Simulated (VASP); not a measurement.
Runs of VASP 6.6.1 on PbS. The structure is that of space group Fm-3m (No. 225), or close to it. The cells are those of the table. 

| level | spin | cell | cutoff (eV) | gap on the mesh (eV) | pressure (GPa) |
| --- | --- | --- | --- | --- | --- |
| RPBE+D4 | off | a = 4.174 Å, angles 60.0°, 2 atoms | 500 | 0.40 | 1.1 |
| revPBE+D3(BJ) | off | a = 4.188 Å, angles 60.0°, 2 atoms | 500 | 0.42 | -0.2 |
| RPBE | collinear | a = 4.193 Å, angles 60.0°, 2 atoms | 500 | 0.46 | 4.2 |
| BLYP | off | a = 4.248 Å, angles 60.0°, 2 atoms | 500 | 0.60 | 3.4 |
| RPBE+D4 | off | a = 4.193 Å, angles 60.0°, 2 atoms | 500 | 0.46 | (b) |
| RPBE+D4 | off | a = 4.202 Å, angles 60.0°, 2 atoms | 500 | 0.48 | -0.1 |
| RPBE+D4 | off | a = 4.199 Å, angles 60.0°, 2 atoms | 500 | 0.47 | 0.0 |
| PBE | off | a = 4.193 Å, angles 60.0°, 2 atoms | 500 | 0.36 | 2.2 |
| RPBE+D4 | off | a = 4.145 Å, angles 60.0°, 2 atoms | 500 | 0.32 | 2.4 |
| revPBE | off | a = 4.227 Å, angles 60.0°, 2 atoms | 500 | 0.52 | (a) |
| r2SCAN | off | a = 4.206 Å, angles 60.0°, 2 atoms | 550 | 0.65 | 0.8 |

Alike in all rows: task single point; potentials or basis VASP PAW PBE potentials, release 64 (Pb_d, S); k mesh 8 × 8 × 8; smearing gaussian 0.05 eV.

Question: Fill in the values left out.

Answer: (a) 2.1; (b) 0.2.

Caveats: spin-orbit coupling is left out, which moves the levels of the heavy elements; the PAW data sets were made with another functional, which shifts forces and pressure a little (at least some runs); the cell stands under pressure (at least some runs).

A k mesh can miss the band edges, and the runs leave out spin-orbit coupling on Pb.

Wall times with 2 atoms in the input: PBE single point, 9.4 s; revPBE+D3(BJ) single point, 21 s; RPBE+D4 single point (5 runs), 20 to 29 s each; BLYP single point, 26 s; revPBE single point, 26 s; RPBE single point, 60 s; r2SCAN single point, 2.1 min. They ran on one MPI rank of various AMD EPYC and Intel Xeon processors. Launch command: `mpirun -np 1 vasp_std > vasp.out`. This isn't a like-for-like benchmark. The hosts were shared with other jobs.
